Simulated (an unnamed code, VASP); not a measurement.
# One calculation of KH2, two programs

```xyz
3
Lattice="1.9279 1.1131 4.1937 -1.9279 1.1131 4.1937 0.0000 -2.2262 4.1937" Properties=species:S:1:pos:R:3 pbc="T T T"
K     0.0000    0.0000    0.0000
H     0.0000    0.0000   10.1283
H     0.0000    0.0000    2.4527
```

Alike in both runs: functional PBE; k mesh 12 × 12 × 12; occupations gaussian, width 0.1 eV; no spin polarisation.

The unnamed code relaxed the structure, and its values are those at the end. VASP's run is a single point on that final structure, the one shown.

```csv
,VASP,unnamed code
version,VASP 6.6.1,unnamed code
potentials or method,"VASP PAW PBE potentials, release 64 (K_sv, H)","scalar-relativistic, plane waves, PAW"
plane-wave cutoff (eV),520,420
valence electrons in the cell,11,11
```

|  | VASP | unnamed code | unnamed code less VASP |
| --- | --- | --- | --- |
| gap on the k mesh at the Fermi level (eV) | none | none | - |
| pressure (GPa) | 0.0 | 0.0 | +0.02 |

A gap of «none» marks a metal or a gap that the smearing closes.

Run times:

|  | unnamed code | VASP |
| --- | --- | --- |
| wall time | 21 s | not given |
| run on | 1 thread | 1 core |
| processor | Arm Neoverse V1 | Intel Xeon 8259CL |
| launch command | `dft run input.yaml --threads 1 --pin off --max-ram 2560MiB --backend cpu --events-out ev --progress --plain --runs-dir out` | `mpirun -np 1 vasp_std > vasp.out` |

Each time is that of a single run on a host shared with other jobs, which can slow it. The unnamed code's time covers its whole relaxation, of 3 steps. The unnamed code was a development build. These times show the scale of the cost.
